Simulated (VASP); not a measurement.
A run of VASP 6.6.1 is set up as follows.

File INCAR:

```
SYSTEM = ZrO2
ALGO     = Normal         ! electronic algorithm
EDIFF    = 1E-6           ! SCF threshold, eV
ENCUT    = 600            ! plane-wave cutoff, eV
GGA      = PS             ! functional
GGA_COMPAT= .FALSE.      
ISIF     = 2              ! what is computed and relaxed
ISMEAR   = 0              ! smearing method
LASPH    = .TRUE.         ! aspherical terms in the spheres
LCHARG   = .FALSE.        ! write CHGCAR
LREAL    = .FALSE.        ! projectors in reciprocal space
LWAVE    = .FALSE.        ! write WAVECAR
NBANDS   = 19             ! bands
NELM     = 120            ! most SCF steps
PREC     = Accurate       ! precision mode
SIGMA    = 0.05           ! smearing width, eV
```

File KPOINTS:

```
k-points
0
G
  8 8 8
  0 0 0
```

POSCAR

```
ZrO2
1.0
   -0.0685839992      2.5424819591      2.5424819591
    2.5424819591     -0.0685839992      2.5424819591
    2.5424819591      2.5424819591     -0.0685839992
Zr O
1 2
Direct
    0.0000000000      0.0000000000      0.0000000000
    0.2517787733      0.2517787733      0.2517787733
    0.7482212267      0.7482212267      0.7482212267
```

Potentials or basis: VASP PAW PBE potentials, release 64 (Zr_sv, O).

Run with:

```bash
$ cat potpaw_PBE.64/Zr_sv/POTCAR potpaw_PBE.64/O/POTCAR > POTCAR
$ mpirun -np 1 vasp_std > vasp.out
```

(1) What does it give for the band gap on the k mesh?

(2) What does it give for the largest force?

(3) What does it give for the pressure?

Results:

(1) 3.20 eV, indirect (least direct gap 3.59 eV).

(2) 0.006 eV/Å.

(3) -11.5 GPa.

Caveat: the PAW data sets were made with another functional, which shifts forces and pressure a little.

The PBEsol single point behind this (3 atoms in its input) needed 25 s on one MPI rank of Intel Xeon 6975P-C (Granite Rapids). The host was shared, so the time is rough.
